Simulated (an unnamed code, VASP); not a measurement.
**CdSe in VASP and in the unnamed code**

File POSCAR:

```
CdSe
1.0
    0.0000000000      2.9117775739      2.9117775739
    2.9117775739      0.0000000000      2.9117775739
    2.9117775739      2.9117775739      0.0000000000
Cd Se
1 1
Direct
    0.0000000000      0.0000000000      0.0000000000
    0.5000000000      0.5000000000      0.5000000000
```

INCAR.step1

```
SYSTEM = CdSe
PREC     = Accurate       ! precision mode
ENCUT    = 520            ! plane-wave cutoff, eV
EDIFF    = 1E-5           ! SCF threshold, eV
ISMEAR   = -1             ! smearing method
SIGMA    = 0.05           ! smearing width, eV
LREAL    = .False.        ! projectors in reciprocal space
LASPH    = .True.         ! aspherical terms in the spheres
NELM     = 80             ! most SCF steps
ALGO     = Normal         ! electronic algorithm
ISIF     = 2              ! what is computed and relaxed
LWAVE    = .True.         ! write WAVECAR
NBANDS   = 16             ! bands
GGA      = PE             ! functional
```

Contents of INCAR.step2:

```
SYSTEM = CdSe
PREC     = Accurate       ! precision mode
ENCUT    = 520            ! plane-wave cutoff, eV
EDIFF    = 1E-6           ! SCF threshold, eV
ISMEAR   = -1             ! smearing method
SIGMA    = 0.05           ! smearing width, eV
LREAL    = .False.        ! projectors in reciprocal space
LASPH    = .True.         ! aspherical terms in the spheres
NELM     = 80             ! most SCF steps
ALGO     = Normal         ! electronic algorithm
ISIF     = 2              ! what is computed and relaxed
LWAVE    = .False.        ! write WAVECAR
LCHARG   = .True.         ! write CHGCAR
GGA      = PE             ! functional
LHFCALC  = .True.         ! exact exchange
AEXX     = 0.25           ! exact-exchange fraction
PRECFOCK = Normal       
LELF     = .True.         ! ELF
LVHAR    = .True.       
NBANDS   = 16             ! bands
ISTART   = 1
```

The input KPOINTS:

```
Automatic mesh
0
Gamma
  4 4 4
  0 0 0
```

File input.yaml:

```yaml
crystal:
  lattice:
    - [0.0, 2.9117775739, 2.9117775739]
    - [2.9117775739, 0.0, 2.9117775739]
    - [2.9117775739, 2.9117775739, 0.0]
  atoms:
    - { symbol: Cd, position: [0.0, 0.0, 0.0] }
    - { symbol: Se, position: [0.5, 0.5, 0.5] }
hamiltonian:
  xc: pbe0
  pseudopotentials: { kind: paw }
kpoints:
  mp_grid: { grid: [4, 4, 4] }
scf:
  occupations: { method: fermi_dirac, width: 0.05 }
output:
  forces: true
  stress: true
  eigenvalues: true
  write_density: true
  write_potential: true
  elf: true
  volumetric_format: npy
```

Alike in both runs: task single point; functional PBE0; k mesh 4 × 4 × 4; occupations fermi-dirac, width 0.05 eV; no spin polarisation.

|  | VASP | unnamed code |
| --- | --- | --- |
| version | VASP 6.6.1 | unnamed code |
| potentials or method | VASP PAW PBE potentials, release 64 (Cd, Se) | unnamed-code PAW |
| plane-wave cutoff (eV) | 520 | 420 |
| valence electrons in the cell | 18 | 36 |

```tsv
	VASP	unnamed code	unnamed code less VASP
gap on the k mesh at the Fermi level (eV)	1.09	1.04	-0.054
least direct gap on the mesh (eV)	2.05	2.01	-0.035
pressure (GPa)	-3.9	-3.9	-0.05
```

VASP's potentials hold 18 valence electrons a cell and the unnamed code's 36, so a difference there can come from the potentials and not from the codes.

The k mesh is coarse, so the values compare programs but aren't converged.

Cost of the runs:

|  | VASP | unnamed code |
| --- | --- | --- |
| wall time | not given | 9 s |
| run on | 1 core | 2 threads |
| processor | Intel Xeon Platinum 8259CL (Skylake/Cascade Lake) | Intel Xeon Platinum 8488C (Sapphire Rapids) |
| launch command | `mpirun -np 1 vasp_std > vasp.out` | `dft run input.yaml --threads 2 --pin off --max-ram 5632MiB --backend cpu --events-out ev --progress --plain --runs-dir out` |

Each time is that of a single run on a shared host, so it is rough. A run may also have computed things that aren't shown. The unnamed code was a development build. These times show the scale of the cost.
